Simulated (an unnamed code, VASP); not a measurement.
# Two plane-wave programs on YbI3

File INCAR:

```
PREC = Accurate
ENCUT = 520
EDIFF = 1E-7
ISMEAR = 0
SIGMA = 0.05
LREAL = False
LASPH = True
NELM = 150
ALGO = Normal
ISIF = 2
LWAVE = False
LCHARG = False
ISPIN = 2
MAGMOM = 0.05 0 0 0
LORBIT = 11
LMAXMIX = 6
GGA = PE
NBANDS = 34
```

Contents of KPOINTS:

```
regular mesh
0
Gamma
  8 8 8
```

The input POSCAR:

```
YbI3
1.0
    0.0000000000      4.1956529363      4.1956529363
    4.1956529363      0.0000000000      4.1956529363
    4.1956529363      4.1956529363      0.0000000000
Yb I
1 3
Direct
    0.0000000000      0.0000000000      0.0000000000
    0.5000000000      0.5000000000      0.5000000000
    0.2500000000      0.2500000000      0.2500000000
    0.7500000000      0.7500000000      0.7500000000
```

Input for the unnamed code:

```yaml
crystal:
  lattice:
    - [0.0, 4.1956529363, 4.1956529363]
    - [4.1956529363, 0.0, 4.1956529363]
    - [4.1956529363, 4.1956529363, 0.0]
  atoms:
    - { symbol: Yb, position: [0.0, 0.0, 0.0], spin: 0.05 }
    - { symbol: I, position: [0.5, 0.5, 0.5] }
    - { symbol: I, position: [0.25, 0.25, 0.25] }
    - { symbol: I, position: [0.75, 0.75, 0.75] }
basis:
  ecutwfc: 420
  ecutrho_ratio: 4
kpoints:
  mp_grid: { grid: [8, 8, 8] }
hamiltonian:
  xc: pbe
scf:
  occupations: { method: gaussian, width: 0.05 }
output:
  forces: true
  stress: true
  eigenvalues: true
  populations: true
magnetization:
  spin_polarized: true
```

Alike in both runs: task single point; functional PBE; k mesh 8 × 8 × 8; occupations gaussian, width 0.05 eV; collinear spin.

|  | VASP | unnamed code |
| --- | --- | --- |
| version | VASP 6.6.1 | unnamed code |
| potentials or method | VASP PAW PBE potentials, release 64 (Yb, I) | scalar-relativistic, plane waves, PAW |
| plane-wave cutoff (eV) | 520 | 420 |
| valence electrons in the cell | 45 | 75 |

The unnamed code gave:

| Property | Result |
| --- | --- |
| gap on the k mesh at the Fermi level (eV) | none |
| pressure (GPa) | -1.6 |
| net moment per atom (μB) | 0.00 |
| size of the moment on the site where the two differ most (μB) | 0.00 |

Question: What did VASP give for the same quantities?

Answer: gap on the k mesh at the Fermi level (eV): none; pressure (GPa): -1.9; net moment per atom (μB): 0.02; size of the moment on the site where the two differ most (μB): 0.04.

Site moments also hang on the region over which each program counts them. A gap of «none» marks a metal or a gap that the smearing closes. VASP's potentials hold 45 valence electrons a cell and the unnamed code's 75, so a difference there can come from the potentials and not from the codes. The unnamed code's warnings: given moment on shells, seeded moment not kept.

Neither program's run includes spin-orbit coupling.

Cost of the runs:

- unnamed code: 27 s of wall time on 2 threads of an Arm Neoverse V2, started by `dft run input.yaml --threads 2 --pin off --max-ram 2662MiB --backend cpu --events-out ev --progress --plain --runs-dir out`.

Each run was timed once on a host shared with other jobs, which can slow it. A run may also have computed things that aren't shown. The unnamed code was a development build.
